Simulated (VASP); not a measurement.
Input of a VASP 6.6.1 run:

INCAR

```
PREC = Accurate ; ENCUT = 520
EDIFF = 1E-6 ; ISMEAR = -1
SIGMA = 0.01 ; LREAL = Auto
LASPH = T ; NELM = 200
ALGO = Normal ; ISIF = 2
LWAVE = F ; LCHARG = T
ISPIN = 2 ; MAGMOM = 0.02 0.02 0 0 0.01 0 0 0.03 0 0 0.03 0.01 0.02 0.01 0.03 0.02 0.01 0.03 0.01 0 0.03 0.03 0 0 0.01 0 0.02 0.02 0 0 0.18
LORBIT = 11 ; NUPDOWN = 1.0
LELF = T ; LVHAR = T
NBANDS = 88 ; NELECT = 127.0
GGA_COMPAT = F
```

The input KPOINTS:

```
Automatic mesh
0
Gamma
  1 1 1
  0.25 0.25 0.25
```

POSCAR

```
PC30
1.0
   -3.5716218665      3.5716218665      3.5716218665
    3.5716218665     -3.5716218665      3.5716218665
    3.5716218665      3.5716218665     -3.5716218665
C P
30 1
Direct
    0.0055691921      0.0060880675      0.0057110752
    0.0055721314      0.2551239141      0.7567440611
    0.0012702047      0.5028505392      0.5057184962
    0.0012993642      0.7551126893      0.2534587711
    0.2539037586      0.0032856942      0.7538983374
    0.2532991660      0.2508187246      0.5057153923
    0.2533091746      0.7550961194      0.0014243285
    0.4950295004      0.0052972133      0.4951935157
    0.5055569534      0.2508101676      0.2534435168
    0.5055748950      0.5028567177      0.0014335867
    0.4950182197      0.7446000579      0.7559132260
    0.7537364761      0.0032768067      0.2540324482
    0.7566119307      0.2551337536      0.0057240877
    0.7537051814      0.5034181410      0.7538563211
    0.7557641827      0.7446003170      0.4951753412
    0.0014271229      0.0019763419      0.7525817793
    0.0042196914      0.2537537881      0.5041802439
    0.0022433424      0.5125468728      0.2631538800
    0.0042242026      0.7535557094      0.0043569853
    0.2523809618      0.0062284837      0.5048106109
    0.2629479971      0.2517765484      0.2631095362
    0.2629707804      0.5125344390      0.0023752685
    0.2523649884      0.7542023562      0.7568452719
    0.5046621276      0.0062212266      0.2525311443
    0.5040702743      0.2537967497      0.0043856887
    0.5046578025      0.5019433804      0.7568335238
    0.7524342413      0.0019811570      0.0015538295
    0.7524562984      0.2509827839      0.7526119041
    0.7566708910      0.5019208618      0.5048038571
    0.7567130793      0.7542056586      0.2525222778
    0.3792282109      0.6288120566      0.3793931572
```

Potentials or basis: VASP PAW LDA potentials, release 64 (C, P).

Command:

```bash
$ cat potpaw_LDA.64/C/POTCAR potpaw_LDA.64/P/POTCAR > POTCAR
$ mpirun -np 1 vasp_std > vasp.out
```

Question: Estimate the largest force.

Answer: 0.181 eV/Å.

Forces on the atoms (eV/Å):
```
C    0.007  0.010  0.008
C    0.004  0.003  0.020
C    0.001  0.001  0.002
C    0.004  0.003 -0.003
C   -0.009 -0.005 -0.006
C   -0.002 -0.002  0.006
C    0.002  0.003  0.002
C    0.087 -0.129  0.091
C    0.008  0.001 -0.001
C    0.003 -0.001  0.001
C    0.084  0.090 -0.127
C   -0.006 -0.003 -0.009
C    0.021  0.004  0.003
C   -0.004 -0.003 -0.003
C   -0.130  0.091  0.087
C   -0.016 -0.005 -0.004
C    0.015  0.015  0.011
C    0.110 -0.093 -0.092
C    0.017  0.011  0.013
C   -0.004  0.005  0.003
C   -0.095  0.116 -0.091
C   -0.096 -0.090  0.114
C   -0.006  0.004  0.008
C    0.003  0.004 -0.004
C    0.010  0.013  0.007
C    0.001 -0.005  0.001
C   -0.005 -0.003 -0.019
C   -0.007 -0.021 -0.006
C    0.005 -0.007  0.002
C    0.009 -0.001 -0.006
P   -0.011 -0.007 -0.008
```

Caveat: the k points lie up to 1.24 Å⁻¹ apart, too coarse for converged energies, forces and pressures; the cell carries a net charge on a neutralising background, which shifts energy and pressure; the total moment is fixed, so each spin has its own Fermi level and the state may be an excited one.

The LDA single point behind this (31 atoms in its input) took 1.9 min (wall time) on one MPI rank of Intel Xeon 8481C. The host was shared with other jobs.
